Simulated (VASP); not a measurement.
Write the native input for VASP 6.6.1 that does the following.

```yaml
Task: single point
Functional: PBE
Potentials_or_basis: VASP PAW PBE potentials, release 64 (C, O)
Cutoff: 600 eV
k_mesh: 6 × 6 × 4
Occupations: gaussian, width 0.1 eV
Spin: collinear spin, ferromagnetic start
Starting_moments: "[1.0, 1.0, 1.0, 1.0] μB"
Dipole_correction: no
Further_INCAR_settings: ALGO = Normal; EDIFF = 1e-06; NBANDS = 22
```

The structure of CO lies in POSCAR:

```
CO
1.0
    3.3922278395      0.0000000000      0.0000000000
    0.0000000000      3.3922278395      0.0000000000
    0.0000000000      0.0000000000      4.2863748516
C O
2 2
Direct
    0.0000000000      0.5000000000      0.2351000000
    0.5000000000      0.0000000000      0.7649000000
    0.0000000000      0.0000000000      0.0000000000
    0.5000000000      0.5000000000      0.0000000000
```

The input as run:

INCAR

```
PREC = Accurate
ENCUT = 600
EDIFF = 1E-6
ISMEAR = 0
SIGMA = 0.1
LREAL = F
LASPH = T
NELM = 200
ALGO = Normal
ISIF = 2
LWAVE = F
LCHARG = F
ISPIN = 2
MAGMOM = 1 1 1 1
LORBIT = 11
GGA = PE
NBANDS = 22
GGA_COMPAT = F
```

KPOINTS

```
regular mesh
0
Gamma
  6 6 4
```

Potentials or basis: VASP PAW PBE potentials, release 64 (C, O).

Run with:

```bash
$ cat potpaw_PBE.64/C/POTCAR potpaw_PBE.64/O/POTCAR > POTCAR
$ mpirun -np 1 vasp_std > vasp.out
```

It gave:

* Pressure: -22.0 GPa
* Largest force: 3.112 eV/Å
* Band gap on the k mesh: zero (filled and empty bands overlap)
* Net moment: 0.00 μB per cell
* Valence electrons inside the program's atomic spheres: C 1.90; O 4.77

Caveat: the k points lie up to 0.37 Å⁻¹ apart; forces of over 1 eV/Å act on the atoms, so gaps and moduli don't describe the material at rest.

Run time: 80 s on 1 thread of Oxide Virtual Turin-like Processor, on a shared host, peak memory 0.18 GiB.
